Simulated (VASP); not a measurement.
# TaF4 (I-43m) in VASP: single point with PBE

Aim: the single point of TaF4 with PBE.

Everything below comes from runs of VASP 6.6.1. Logs are shortened: lines on timing, memory, paths and dates and some standing lists are left out, and cuts for length are marked.

**1. The cell of the first run**

It takes space group I-43m (No. 217, cubic). Conventional cell: a = 4.947 Å, b = 4.947 Å, c = 4.947 Å, α = 90.00°, β = 90.00°, γ = 90.00°. Within 2.6 Å of Ta (site symmetry -43m) lie 8 F at 1.98 to 2.31 Å. F (site symmetry 3m) has 2 Ta at 1.98 to 2.31 Å and 6 F at 2.49 Å within 2.6 Å.

The cell was built from a structure type or drawn by symmetry, and may not be a known phase.

**2. Single point, PBE**

INCAR

```
SYSTEM = TaF4
PREC = Accurate
ENCUT = 600
EDIFF = 1E-6
ISMEAR = 0
SIGMA = 0.15
LREAL = .FALSE.
LASPH = .TRUE.
NELM = 120
ALGO = Normal
ISIF = 2
LWAVE = .FALSE.
LCHARG = .FALSE.
GGA = PE
NBANDS = 28
GGA_COMPAT = .FALSE.
```

KPOINTS

```
regular mesh
0
G
  3 3 3
  0 0 0
```

POSCAR

```
TaF4
1.0
   -2.4733125759      2.4733125759      2.4733125759
    2.4733125759     -2.4733125759      2.4733125759
    2.4733125759      2.4733125759     -2.4733125759
Ta F
1 4
Direct
    0.0000000000      0.0000000000      0.0000000000
    0.4610425894      0.4610425894      0.4610425894
    0.5389574106      0.0000000000      0.0000000000
    0.0000000000      0.0000000000      0.5389574106
    0.0000000000      0.5389574106      0.0000000000
```

Potentials or basis: VASP PAW PBE potentials, release 64 (Ta_pv, F).

Launch:

```sh
$ cat potpaw_PBE.64/Ta_pv/POTCAR potpaw_PBE.64/F/POTCAR > POTCAR
$ mpirun -np 1 vasp_std > vasp.out
```

OUTCAR:

```text
SYSTEM = TaF4
   PREC = Accurate
   ENCUT = 600
   EDIFF = 1E-6
   ISMEAR = 0
   LREAL = .FALSE.
   LASPH = .TRUE.
   NELM = 120
   ISIF = 2
   GGA = PE

 ion  position               nearest neighbor table
   1  0.000  0.000  0.000-   2 1.98   3 1.98   4 1.98   5 1.98   5 2.31   4 2.31   3 2.31   2 2.31

   2  0.461  0.461  0.461-   1 1.98   1 2.31
   3  0.539  0.000  0.000-   1 1.98   1 2.31
   4  0.000  0.000  0.539-   1 1.98   1 2.31
   5  0.000  0.539  0.000-   1 1.98   1 2.31

  LATTYP: Found a body centered cubic cell.
 ALAT       =     4.9466251518

  Lattice vectors:

 A1 = (  -2.4733125759,   2.4733125759,   2.4733125759)
 A2 = (   2.4733125759,  -2.4733125759,   2.4733125759)
 A3 = (   2.4733125759,   2.4733125759,  -2.4733125759)

Analysis of symmetry for initial positions (statically):
=====================================================================
 Subroutine PRICEL returns:
 Original cell was already a primitive cell.

 Routine SETGRP: Setting up the symmetry group for a
 body centered cubic supercell.

 Subroutine GETGRP returns: Found 24 space group operations
 (whereof 24 operations were pure point group operations)
 out of a pool of 48 trial point group operations.

The static configuration has the point symmetry T_d .

Analysis of symmetry for dynamics (positions and initial velocities):
=====================================================================
 Subroutine PRICEL returns:
 Original cell was already a primitive cell.

 Routine SETGRP: Setting up the symmetry group for a
 body centered cubic supercell.

 Subroutine GETGRP returns: Found 24 space group operations
 (whereof 24 operations were pure point group operations)
 out of a pool of 48 trial point group operations.

The dynamic configuration has the point symmetry T_d .

 Subroutine INISYM returns: Found 24 space group operations
 (whereof 24 operations are pure point group operations),
 and found     1 'primitive' translations

----------------------------------------------------------------------------------------

                                     Primitive cell

  volume of cell :      60.5197

  direct lattice vectors                    reciprocal lattice vectors
    -2.473312576  2.473312576  2.473312576     0.000000000  0.202158031  0.202158031
     2.473312576 -2.473312576  2.473312576     0.202158031  0.000000000  0.202158031
     2.473312576  2.473312576 -2.473312576     0.202158031  0.202158031  0.000000000

  length of vectors
     4.283903044  4.283903044  4.283903044     0.285894629  0.285894629  0.285894629

  position of ions in fractional coordinates (direct lattice)
     0.000000000  0.000000000  0.000000000
     0.461042589  0.461042589  0.461042589
     0.538957411  0.000000000  0.000000000
     0.000000000  0.000000000  0.538957411
     0.000000000  0.538957411  0.000000000

  ion indices of the primitive-cell ions
   primitive index   ion index
                 1           1
                 2           2
                 3           3
                 4           4
                 5           5

----------------------------------------------------------------------------------------

 KPOINTS: regular mesh

Automatic generation of k-mesh.
 Grid dimensions read from file:
 generate k-points for:    3    3    3

 Generating k-lattice:

  Cartesian coordinates                     Fractional coordinates (reciprocal lattice)
     0.000000000  0.067386010  0.067386010     0.333333333  0.000000000  0.000000000
     0.067386010  0.000000000  0.067386010     0.000000000  0.333333333  0.000000000
     0.067386010  0.067386010  0.000000000     0.000000000  0.000000000  0.333333333

  Length of vectors
     0.095298210  0.095298210  0.095298210

  Shift w.r.t. Gamma in fractional coordinates (k-lattice)
     0.000000000  0.000000000  0.000000000

 Subroutine IBZKPT returns following result:
 ===========================================

 Found      4 irreducible k-points:

 Following reciprocal coordinates:
            Coordinates               Weight
  0.000000  0.000000  0.000000      1.000000
  0.333333  0.000000  0.000000     12.000000
  0.333333  0.333333  0.000000      8.000000
 -0.333333  0.333333  0.333333      6.000000
   k-points           NKPTS =      4   k-points in BZ     NKDIM =      4   number of bands    NBANDS=     28
   number of dos      NEDOS =    301   number of ions     NIONS =      5
   total plane-waves  NPLWV =  46656
   dimension x,y,z NGX =    36 NGY =   36 NGZ =   36
   dimension x,y,z NGXF=    72 NGYF=   72 NGZF=   72
   ions per type =               1   4
   NGX,Y,Z   is equivalent  to a cutoff of  13.97, 13.97, 13.97 a.u.
   NGXF,Y,Z  is equivalent  to a cutoff of  27.94, 27.94, 27.94 a.u.
 SYSTEM =  TaF4
   PREC   = accura    normal or accurate (medium, high low for compatibility)
   ISTART =      0    job   : 0-new  1-cont  2-samecut
   ICHARG =      2    charge: 1-file 2-atom 10-const
   ISPIN  =      1    spin polarized calculation?
   LNONCOLLINEAR =      F non collinear calculations
   LSORBIT =      F    spin-orbit coupling
   LASPH  =      T    aspherical Exc in radial PAW
   ENCUT  =  600.0 eV  44.10 Ry    6.64 a.u.   8.56  8.56  8.56*2*pi/ulx,y,z
   NELM   =    120;   NELMIN=  2; NELMDL= -5     # of ELM steps
   EDIFF  = 0.1E-05   stopping-criterion for ELM
   LREAL  =      F    real-space projection
   EDIFFG = 0.1E-04   stopping-criterion for IOM
   NSW    =      0    number of steps for IOM
   IBRION =     -1    ionic relax: 0-MD 1-quasi-New 2-CG
   NFREE  =      0    steps in history (QN), initial steepest desc. (CG)
   ISIF   =      2    stress and relaxation
   ISYM   =      2    0-nonsym 1-usesym 2-fastsym
   POTIM  = 0.5000    time-step for ionic-motion
   TEBEG  =    0.0;   TEEND  =   0.0 temperature during run
   PSTRESS=    0.0 pullay stress
   NELECT =      39.0000    total number of electrons
   NUPDOWN=      -1.0000    fix difference up-down
   EMIN   =  10.00;   EMAX   =-10.00  energy-range for DOS
   EFERMI =   0.00;   METHOD = LEGACY
   ISMEAR =     0;   SIGMA  =   0.15  broadening in eV -4-tet -1-fermi 0-gaus
   EFERMI_NEDOS =   21; number of points for ismear=-14 and -15
   IALGO  =     38    algorithm
   IMIX   =      4    mixing-type and parameters
     AMIX     =   0.40;   BMIX     =  1.00
     AMIX_MAG =   1.60;   BMIX_MAG =  1.00
  volume/ion in A,a.u.               =      12.10        81.68
  Fermi-wavevector in a.u.,A,eV,Ry     =   1.414048  2.672163 27.205266  1.999531
  Thomas-Fermi vector in A             =   2.535630
   LORBIT       =      0    0 simple, 1 ext, 2 COOP (PROOUT), +10 PAW based schemes
   GGA     = PE    functional components
   LHFCALC =     F    Hartree Fock is set to
   AEXX    =    0.0000 exact exchange contribution
   IVDW    =     0    specifies the selected vdW correction
   LEPSILON=     F    determine dielectric tensor
   LRPA    =     F    only Hartree local field effects (RPA)
 non-spin polarized calculation
 Gauss-broadening in eV      SIGMA  =   0.15
  energy-cutoff  :      600.00
  volume of cell :       60.52
 maximum number of plane-waves:      2036
 NGX is ok and might be reduce to    36
   NGX = 17   NGY = 17   NGZ = 17

 number of electron      38.9999977 magnetization

 Free energy of the ion-electron system (eV)
  ---------------------------------------------------
  ext. energy  EPLUGINS =         0.00000000
  ---------------------------------------------------
  free energy    TOTEN  =       -32.82797674 eV

  energy without entropy =      -32.75963073  energy(sigma->0) =      -32.79380373

 E-fermi :   4.0016     XC(G=0): -10.2018

 val. band max:        3.9616033130   @ k =   0.3333   0.0000   0.0000
 cond. band min:       4.0538771990   @ k =   0.3333   0.0000   0.0000
 fundamental gap:      0.0922738860
 Fermi energy:         4.0016481471

 k-point     1 :       0.0000    0.0000    0.0000
  band No.  band energies     occupation
      1     -33.9475      2.00000
      2     -33.9475      2.00000
      3     -33.9475      2.00000
      4     -22.7146      2.00000
      5     -21.5915      2.00000
      6     -21.5915      2.00000
[... 20 lines left out ...]
     27      14.3004      0.00000
     28      14.7423      0.00000

 k-point     2 :       0.3333    0.0000    0.0000
  band No.  band energies     occupation
      1     -34.0105      2.00000
      2     -33.9770      2.00000
      3     -33.9463      2.00000
      4     -22.3210      2.00000
      5     -21.6293      2.00000
      6     -21.6146      2.00000
[... 20 lines left out ...]
     27      13.3318      0.00000
     28      14.2351      0.00000

 k-point     3 :       0.3333    0.3333    0.0000
  band No.  band energies     occupation
      1     -34.0091      2.00000
      2     -34.0091      2.00000
      3     -33.9611      2.00000
      4     -22.0066      2.00000
      5     -21.6456      2.00000
      6     -21.6456      2.00000
[... 20 lines left out ...]
     27      11.6539      0.00000
     28      13.4421      0.00000

 k-point     4 :      -0.3333    0.3333    0.3333
  band No.  band energies     occupation
      1     -34.0088      2.00000
      2     -34.0072      2.00000
      3     -34.0072      2.00000
      4     -21.9291      2.00000
      5     -21.6216      2.00000
      6     -21.6216      2.00000
[... 20 lines left out ...]
     27      14.2490      0.00000
     28      14.3250      0.00000

------------------------ aborting loop because EDIFF is reached ----------------------------------------

  FORCE on cell =-STRESS in cart. coord.  units (eV):
  Direction    XX          YY          ZZ          XY          YZ          ZX
  --------------------------------------------------------------------------------------
  -------------------------------------------------------------------------------------
  Total       -0.0345756     -0.0345756     -0.0345756      0.0000000      0.0000000     -0.0000000
  in kB       -0.9153422     -0.9153422     -0.9153422      0.0000000      0.0000000     -0.0000000
  external PRESSURE =      -0.9153422 kB  Pullay stress =       0.0000000 kB

 VOLUME and BASIS-vectors are now :
 -----------------------------------------------------------------------------
  energy-cutoff  :      600.00
  volume of cell :       60.52
      direct lattice vectors                 reciprocal lattice vectors
    -2.473312576  2.473312576  2.473312576     0.000000000  0.202158031  0.202158031
     2.473312576 -2.473312576  2.473312576     0.202158031  0.000000000  0.202158031
     2.473312576  2.473312576 -2.473312576     0.202158031  0.202158031  0.000000000

 POSITION                                       TOTAL-FORCE (eV/Angst)
 -----------------------------------------------------------------------------------
      0.00000      0.00000      0.00000         0.000000      0.000000     -0.000000
      1.14030      1.14030      1.14030         0.060599      0.060599      0.060599
     -1.33301      1.33301      1.33301         0.060599     -0.060599     -0.060599
      1.33301      1.33301     -1.33301        -0.060599     -0.060599      0.060599
      1.33301     -1.33301      1.33301        -0.060599      0.060599     -0.060599
 -----------------------------------------------------------------------------------
    total drift:                               -0.000001     -0.000001     -0.000001

  FREE ENERGIE OF THE ION-ELECTRON SYSTEM (eV)
  ---------------------------------------------------
  free  energy   TOTEN  =       -32.8279767352 eV

  energy  without entropy=      -32.7596307269  energy(sigma->0) =      -32.79380373
```

Run time: 7.3 s. Hardware: 1 thread of AMD EPYC 9R45 (Zen 5), shared host; peak memory 0.17 GiB.

What came out:

| Quantity | Value |
| --- | --- |
| Free energy | -32.8280 eV |
| Pressure | -0.1 GPa |
| Largest force | 0.105 eV/Å |
| Band gap on the k mesh | zero (an odd number of electrons rules out a gap without spin polarisation) |

Forces on the atoms (eV/Å):
```
Ta   0.000  0.000  0.000
F    0.061  0.061  0.061
F    0.061 -0.061 -0.061
F   -0.061 -0.061  0.061
F   -0.061  0.061 -0.061
```

Levels at points of the mesh, in eV from the Fermi level:
| k point | band 17 | band 18 | band 19 | band 20 | band 21 | band 22 |
| --- | --- | --- | --- | --- | --- | --- |
| (0.00, 0.00, 0.00) | -6.08 | -5.44 | -5.44 | -0.82 | -0.82 | 1.04 |

Caveat: the k points lie up to 0.60 Å⁻¹ apart, too coarse for converged energies and pressures of a metal; spin-orbit coupling is left out, which moves the levels of the heavy elements; an odd number of electrons without spin polarisation forces a metal; a magnetic or distorted state may lie lower.
